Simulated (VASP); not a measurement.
Set up this calculation in VASP 6.6.1, as the native input.

| Item | Value |
| --- | --- |
| Task | single point |
| Functional | r2SCAN |
| Potentials or basis | VASP PAW PBE potentials, release 64 (Sb, Ni) |
| Cutoff | 520 eV |
| k mesh | 12 × 12 × 8 |
| Occupations | gaussian, width 0.1 eV |
| Spin | no spin polarisation |
| Dipole correction | no |
| Further INCAR settings | ALGO = Normal; EDIFF = 1e-06; NBANDS = 23 |

Crystal: NiSb.

```
Sb Ni
1.0
     3.93097    0.00000    0.00000
    -1.96548    3.40432    0.00000
     0.00000    0.00000    5.12053
Sb Ni
2 2
Direct
  0.33333 0.66667 0.25000
  0.66667 0.33333 0.75000
  0.00000 0.00000 0.00000
  0.00000 0.00000 0.50000
```

These files were run (other wordings do the same):

POSCAR

```
NiSb
1.0
    3.9309693213      0.0000000000      0.0000000000
   -1.9654846606      3.4043192938      0.0000000000
    0.0000000000      0.0000000000      5.1205299967
Sb Ni
2 2
Direct
    0.3333333333      0.6666666667      0.2500000000
    0.6666666667      0.3333333333      0.7500000000
    0.0000000000      0.0000000000      0.0000000000
    0.0000000000      0.0000000000      0.5000000000
```

INCAR.step1

```
SYSTEM = NiSb
PREC = Accurate
ENCUT = 520
ISMEAR = 0
SIGMA = 0.1
LREAL = .FALSE.
LASPH = .TRUE.
NELM = 60
NBANDS = 23
GGA = PE
ALGO = Normal
EDIFF = 1E-4
LWAVE = .TRUE.
LCHARG = .FALSE.
```

INCAR.step2

```
SYSTEM = NiSb
PREC = Accurate
ENCUT = 520
EDIFF = 1E-6
ISMEAR = 0
SIGMA = 0.1
LREAL = .FALSE.
LASPH = .TRUE.
NELM = 60
ALGO = Normal
ISIF = 2
LWAVE = .FALSE.
LCHARG = .FALSE.
METAGGA = R2SCAN
LMIXTAU = .TRUE.
NBANDS = 23
ISTART = 1
```

KPOINTS

```
Automatic mesh
0
G
  12 12 8
  0 0 0
```

Potentials or basis: VASP PAW PBE potentials, release 64 (Sb, Ni).

Launch:

```console
$ cat potpaw_PBE.64/Sb/POTCAR potpaw_PBE.64/Ni/POTCAR > POTCAR
$ cp INCAR.step1 INCAR
$ mpirun -np 1 vasp_std > vasp.out
$ cp INCAR.step2 INCAR
$ mpirun -np 1 vasp_std > vasp.out
```

Results of the run:

```
Pressure               : 0.0 GPa
Band gap on the k mesh : zero (bands 15 and 16 overlap by 3.56 eV)
```

Caveat: the PAW data sets were made with another functional, which shifts forces and pressure a little; spin-orbit coupling is left out, which moves the levels of the heavy elements.

Wall time 4.9 min on 1 thread of Intel(R) Xeon(R) 6975P-C (Granite Rapids), with other jobs on the host, peak memory 0.29 GiB.
